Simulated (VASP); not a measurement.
# TaN (Fm-3m) in VASP: further runs

Runs on TaN. Level: LDA. Tasks: single point.

All numbers are computed with VASP 6.6.1; they aren't measurements. Logs are shortened: lines on timing, memory, paths and dates and some standing lists are left out, and cuts for length are marked.

### 1 The cell of the first run

Symmetry: Fm-3m, No. 225, cubic system. The conventional cell has a = 4.378 Å, b = 4.378 Å, c = 4.378 Å, α = 90.00°, β = 90.00°, γ = 90.00°. Within 2.9 Å of Ta (site symmetry m-3m) lie 6 N at 2.19 Å. N (site symmetry m-3m) has 6 Ta at 2.19 Å within 2.9 Å.

### 2 Single point, LDA

Contents of INCAR:

```
SYSTEM = TaN
PREC = Accurate
ENCUT = 600
EDIFF = 1E-6
ISMEAR = 0
SIGMA = 0.02
LREAL = .FALSE.
LASPH = .TRUE.
NELM = 120
ALGO = Normal
ISIF = 2
LWAVE = .FALSE.
LCHARG = .FALSE.
GGA = CA
NBANDS = 15
GGA_COMPAT = .FALSE.
```

Contents of KPOINTS:

```
Automatic mesh
0
G
  16 16 16
  0 0 0
```

Contents of POSCAR:

```
TaN
1.0
    0.0000000000      2.1889848768      2.1889848768
    2.1889848768      0.0000000000      2.1889848768
    2.1889848768      2.1889848768      0.0000000000
Ta N
1 1
Direct
    0.5000000000      0.5000000000      0.5000000000
    0.0000000000      0.0000000000      0.0000000000
```

Potentials or basis: VASP PAW LDA potentials, release 64 (Ta_pv, N).

Run with:

```bash
cat potpaw_LDA.64/Ta_pv/POTCAR potpaw_LDA.64/N/POTCAR > POTCAR
mpirun -np 1 vasp_std > vasp.out
```

OUTCAR:

```text
SYSTEM = TaN
   PREC = Accurate
   ENCUT = 600
   EDIFF = 1E-6
   ISMEAR = 0
   LREAL = .FALSE.
   LASPH = .TRUE.
   NELM = 120
   ISIF = 2
   GGA = CA

 ion  position               nearest neighbor table
   1  0.500  0.500  0.500-   2 2.19   2 2.19   2 2.19   2 2.19   2 2.19   2 2.19
   2  0.000  0.000  0.000-   1 2.19   1 2.19   1 2.19   1 2.19   1 2.19   1 2.19

  LATTYP: Found a face centered cubic cell.
 ALAT       =     4.3779697536

  Lattice vectors:

 A1 = (   0.0000000000,   2.1889848768,   2.1889848768)
 A2 = (   2.1889848768,   0.0000000000,   2.1889848768)
 A3 = (   2.1889848768,   2.1889848768,   0.0000000000)

Analysis of symmetry for initial positions (statically):
=====================================================================
 Subroutine PRICEL returns:
 Original cell was already a primitive cell.

 Routine SETGRP: Setting up the symmetry group for a
 face centered cubic supercell.

 Subroutine GETGRP returns: Found 48 space group operations
 (whereof 48 operations were pure point group operations)
 out of a pool of 48 trial point group operations.

The static configuration has the point symmetry O_h .

Analysis of symmetry for dynamics (positions and initial velocities):
=====================================================================
 Subroutine PRICEL returns:
 Original cell was already a primitive cell.

 Routine SETGRP: Setting up the symmetry group for a
 face centered cubic supercell.

 Subroutine GETGRP returns: Found 48 space group operations
 (whereof 48 operations were pure point group operations)
 out of a pool of 48 trial point group operations.

The dynamic configuration has the point symmetry O_h .

 Subroutine INISYM returns: Found 48 space group operations
 (whereof 48 operations are pure point group operations),
 and found     1 'primitive' translations

----------------------------------------------------------------------------------------

                                     Primitive cell

  volume of cell :      20.9777

  direct lattice vectors                    reciprocal lattice vectors
     0.000000000  2.188984877  2.188984877    -0.228416379  0.228416379  0.228416379
     2.188984877  0.000000000  2.188984877     0.228416379 -0.228416379  0.228416379
     2.188984877  2.188984877  0.000000000     0.228416379  0.228416379 -0.228416379

  length of vectors
     3.095692101  3.095692101  3.095692101     0.395628774  0.395628774  0.395628774

  position of ions in fractional coordinates (direct lattice)
     0.500000000  0.500000000  0.500000000
     0.000000000  0.000000000  0.000000000

  ion indices of the primitive-cell ions
   primitive index   ion index
                 1           1
                 2           2

----------------------------------------------------------------------------------------

 KPOINTS: Automatic mesh

Automatic generation of k-mesh.
 Grid dimensions read from file:
 generate k-points for:   16   16   16

 Generating k-lattice:

  Cartesian coordinates                     Fractional coordinates (reciprocal lattice)
    -0.014276024  0.014276024  0.014276024     0.062500000  0.000000000  0.000000000
     0.014276024 -0.014276024  0.014276024     0.000000000  0.062500000  0.000000000
     0.014276024  0.014276024 -0.014276024     0.000000000  0.000000000  0.062500000

  Length of vectors
     0.024726798  0.024726798  0.024726798

  Shift w.r.t. Gamma in fractional coordinates (k-lattice)
     0.000000000  0.000000000  0.000000000

 Subroutine IBZKPT returns following result:
 ===========================================

 Found    145 irreducible k-points:

 Following reciprocal coordinates:
            Coordinates               Weight
  0.000000  0.000000  0.000000      1.000000
  0.062500  0.000000  0.000000      8.000000
  0.125000  0.000000  0.000000      8.000000
  0.187500  0.000000  0.000000      8.000000
  0.250000  0.000000  0.000000      8.000000
  0.312500  0.000000  0.000000      8.000000
[... 16 lines left out ...]
 -0.125000  0.062500  0.000000     24.000000
 -0.062500  0.062500  0.000000     12.000000
 [... further k-points ...]
   k-points           NKPTS =    145   k-points in BZ     NKDIM =    145   number of bands    NBANDS=     15
   number of dos      NEDOS =    301   number of ions     NIONS =      2
   total plane-waves  NPLWV =  21952
   dimension x,y,z NGX =    28 NGY =   28 NGZ =   28
   dimension x,y,z NGXF=    56 NGYF=   56 NGZF=   56
   ions per type =               1   1
   NGX,Y,Z   is equivalent  to a cutoff of  15.04, 15.04, 15.04 a.u.
   NGXF,Y,Z  is equivalent  to a cutoff of  30.07, 30.07, 30.07 a.u.
 SYSTEM =  TaN
   PREC   = accura    normal or accurate (medium, high low for compatibility)
   ISTART =      0    job   : 0-new  1-cont  2-samecut
   ICHARG =      2    charge: 1-file 2-atom 10-const
   ISPIN  =      1    spin polarized calculation?
   LNONCOLLINEAR =      F non collinear calculations
   LSORBIT =      F    spin-orbit coupling
   LASPH  =      T    aspherical Exc in radial PAW
   ENCUT  =  600.0 eV  44.10 Ry    6.64 a.u.   6.18  6.18  6.18*2*pi/ulx,y,z
   NELM   =    120;   NELMIN=  2; NELMDL= -5     # of ELM steps
   EDIFF  = 0.1E-05   stopping-criterion for ELM
   LREAL  =      F    real-space projection
   EDIFFG = 0.1E-04   stopping-criterion for IOM
   NSW    =      0    number of steps for IOM
   IBRION =     -1    ionic relax: 0-MD 1-quasi-New 2-CG
   NFREE  =      0    steps in history (QN), initial steepest desc. (CG)
   ISIF   =      2    stress and relaxation
   ISYM   =      2    0-nonsym 1-usesym 2-fastsym
   POTIM  = 0.5000    time-step for ionic-motion
   TEBEG  =    0.0;   TEEND  =   0.0 temperature during run
   PSTRESS=    0.0 pullay stress
   NELECT =      16.0000    total number of electrons
   NUPDOWN=      -1.0000    fix difference up-down
   EMIN   =  10.00;   EMAX   =-10.00  energy-range for DOS
   EFERMI =   0.00;   METHOD = LEGACY
   ISMEAR =     0;   SIGMA  =   0.02  broadening in eV -4-tet -1-fermi 0-gaus
   EFERMI_NEDOS =   21; number of points for ismear=-14 and -15
   IALGO  =     38    algorithm
   IMIX   =      4    mixing-type and parameters
     AMIX     =   0.40;   BMIX     =  1.00
     AMIX_MAG =   1.60;   BMIX_MAG =  1.00
  volume/ion in A,a.u.               =      10.49        70.78
  Fermi-wavevector in a.u.,A,eV,Ry     =   1.495761  2.826578 30.440308  2.237300
  Thomas-Fermi vector in A             =   2.607864
   LORBIT       =      0    0 simple, 1 ext, 2 COOP (PROOUT), +10 PAW based schemes
   GGA     = CA    functional components
   LHFCALC =     F    Hartree Fock is set to
   AEXX    =    0.0000 exact exchange contribution
   IVDW    =     0    specifies the selected vdW correction
   LEPSILON=     F    determine dielectric tensor
   LRPA    =     F    only Hartree local field effects (RPA)
 non-spin polarized calculation
 Gauss-broadening in eV      SIGMA  =   0.02
  energy-cutoff  :      600.00
  volume of cell :       20.98
 maximum number of plane-waves:       725
 NGX is ok and might be reduce to    28

 number of electron      16.0000000 magnetization

 Free energy of the ion-electron system (eV)
  ---------------------------------------------------
  ext. energy  EPLUGINS =         0.00000000
  ---------------------------------------------------
  free energy    TOTEN  =       -24.14065468 eV

  energy without entropy =      -24.14017081  energy(sigma->0) =      -24.14041275

 E-fermi :   9.5553     XC(G=0): -13.7352

 val. band max:        9.5522795033   @ k =   0.0000   0.0000   0.0000
 cond. band min:       9.5579357425   @ k =  -0.3125   0.3125   0.0625
 fundamental gap:      0.0056562392
 Fermi energy:         9.5553457822

 k-point     1 :       0.0000    0.0000    0.0000
  band No.  band energies     occupation
      1     -25.9820      2.00000
      2     -25.9820      2.00000
      3     -25.9820      2.00000
      4      -9.1640      2.00000
      5       5.7479      2.00000
      6       5.7479      2.00000
      7       5.7479      2.00000
      8       7.3827      2.00000
      9       7.3827      2.00000
     10       7.3827      2.00000
     11       9.5523      1.17166
     12       9.5523      1.17165
     13      11.4007      0.00000
     14      19.0449      0.00000
     15      20.9821      0.00000

 k-point     2 :       0.0625    0.0000    0.0000
  band No.  band energies     occupation
      1     -26.0199      2.00000
      2     -25.9854      2.00000
      3     -25.9854      2.00000
      4      -9.0642      2.00000
      5       5.2302      2.00000
      6       5.3899      2.00000
      7       5.3899      2.00000
      8       7.5451      2.00000
      9       7.5451      2.00000
     10       7.6261      2.00000
     11       9.9612      0.00000
     12       9.9612      0.00000
     13      11.6803      0.00000
     14      19.3444      0.00000
     15      20.9821      0.00000

 k-point     3 :       0.1250    0.0000    0.0000
  band No.  band energies     occupation
      1     -26.1264      2.00000
      2     -25.9950      2.00000
      3     -25.9950      2.00000
      4      -8.7760      2.00000
      5       4.1894      2.00000
      6       4.6593      2.00000
      7       4.6593      2.00000
      8       7.9188      2.00000
      9       7.9188      2.00000
     10       7.9857      2.00000
     11      10.9459      0.00000
     12      10.9459      0.00000
     13      12.3979      0.00000
     14      20.1750      0.00000
     15      20.9820      0.00000
[... 343 lines left out ...]
 k-point    23 :      -0.1250    0.0625    0.0000
  band No.  band energies     occupation
      1     -26.1881      2.00000
      2     -26.0287      2.00000
      3     -25.9903      2.00000
      4      -8.5690      2.00000
      5       3.5290      2.00000
      6       4.0903      2.00000
      7       4.5855      2.00000
      8       7.8611      2.00000
      9       8.1102      2.00000
     10       8.6976      2.00000
     11      10.6443      0.00000
     12      12.0704      0.00000
     13      13.0287      0.00000
     14      20.7598      0.00000
     15      20.9818      0.00000

 k-point    24 :      -0.0625    0.0625    0.0000
  band No.  band energies     occupation
      1     -26.0723      2.00000
      2     -26.0058      2.00000
      3     -25.9842      2.00000
      4      -8.9036      2.00000
      5       4.5265      2.00000
      6       4.8215      2.00000
      7       5.1788      2.00000
      8       7.5600      2.00000
      9       7.8015      2.00000
     10       8.1063      2.00000
     11      10.0094      0.00000
     12      10.8772      0.00000
     13      12.1674      0.00000
     14      19.8206      0.00000
     15      20.9821      0.00000

 [... further k-points ...]

------------------------ aborting loop because EDIFF is reached ----------------------------------------

  FORCE on cell =-STRESS in cart. coord.  units (eV):
  Direction    XX          YY          ZZ          XY          YZ          ZX
  --------------------------------------------------------------------------------------
  -------------------------------------------------------------------------------------
  Total       -0.7168527     -0.7168527     -0.7168527      0.0000000      0.0000000      0.0000000
  in kB      -54.7497601    -54.7497601    -54.7497601      0.0000000      0.0000000      0.0000000
  external PRESSURE =     -54.7497601 kB  Pullay stress =       0.0000000 kB

 VOLUME and BASIS-vectors are now :
 -----------------------------------------------------------------------------
  energy-cutoff  :      600.00
  volume of cell :       20.98
      direct lattice vectors                 reciprocal lattice vectors
     0.000000000  2.188984877  2.188984877    -0.228416379  0.228416379  0.228416379
     2.188984877  0.000000000  2.188984877     0.228416379 -0.228416379  0.228416379
     2.188984877  2.188984877  0.000000000     0.228416379  0.228416379 -0.228416379

 POSITION                                       TOTAL-FORCE (eV/Angst)
 -----------------------------------------------------------------------------------
      2.18898      2.18898      2.18898         0.000000      0.000000      0.000000
      0.00000      0.00000      0.00000        -0.000000     -0.000000     -0.000000
 -----------------------------------------------------------------------------------
    total drift:                                0.000000      0.000000      0.000000

  FREE ENERGIE OF THE ION-ELECTRON SYSTEM (eV)
  ---------------------------------------------------
  free  energy   TOTEN  =       -24.1406546824 eV

  energy  without entropy=      -24.1401708131  energy(sigma->0) =      -24.14041275
```

Wall time 50 s (1 thread of Intel Xeon (Emerald Rapids), shared host); peak memory 0.19 GiB.

What came out:

- Free energy: -24.1407 eV
- Pressure: -5.5 GPa
- Band gap on the k mesh: zero (bands 8 and 9 overlap by 4.09 eV)

Caveat: the cell stands under tension; spin-orbit coupling is left out, which moves the levels of the heavy elements.

### 3 Single point, LDA

This run uses another cell than the first one, of 11.14 Å³/atom.

Contents of INCAR:

```
ALGO = Normal
EDIFF = 1E-6
ENCUT = 600
GGA = CA
GGA_COMPAT = False
ISIF = 2
ISMEAR = 0
LASPH = True
LCHARG = True
LELF = True
LREAL = False
LVHAR = True
LWAVE = False
NBANDS = 15
NELM = 120
PREC = Accurate
SIGMA = 0.02
```

Contents of KPOINTS:

```
k-points
0
Gamma
  16 16 16
```

Contents of POSCAR:

```
TaN
1.0
    0.0000000000      2.2332187111      2.2332187111
    2.2332187111      0.0000000000      2.2332187111
    2.2332187111      2.2332187111      0.0000000000
Ta N
1 1
Direct
    0.5000000000      0.5000000000      0.5000000000
    0.0000000000      0.0000000000      0.0000000000
```

Potentials or basis: VASP PAW LDA potentials, release 64 (Ta_pv, N).

Run with:

```bash
cat potpaw_LDA.64/Ta_pv/POTCAR potpaw_LDA.64/N/POTCAR > POTCAR
mpirun -np 1 vasp_std > vasp.out
```

Wall time 43 s (1 thread of Intel Xeon 8481C, shared host); peak memory 0.19 GiB.

It converged, with:

```yaml
Free_energy: -24.0190 eV
Pressure: -23.9 GPa
Band_gap_on_the_k_mesh: zero (bands 8 and 9 overlap by 3.74 eV)
```

Levels at points of the mesh, in eV from the Fermi level:
| k point | band 4 | band 5 | band 6 | band 7 | band 8 | band 9 | band 10 | band 11 | band 12 | band 13 |
| --- | --- | --- | --- | --- | --- | --- | --- | --- | --- | --- |
| (0.00, 0.00, 0.00) | -18.22 | -3.63 | -3.63 | -3.63 | -2.00 | -2.00 | -2.00 | -0.01 | -0.01 | 1.34 |
| (0.50, 0.00, 0.00) | -15.38 | -9.95 | -7.23 | -7.23 | 1.74 | 1.74 | 1.85 | 3.81 | 7.02 | 7.02 |
| (0.50, 0.50, 0.00) | -16.97 | -6.43 | -5.15 | -4.45 | -4.45 | 1.90 | 3.27 | 3.27 | 4.14 | 6.25 |

Caveat: the cell stands under tension; spin-orbit coupling is left out, which moves the levels of the heavy elements.
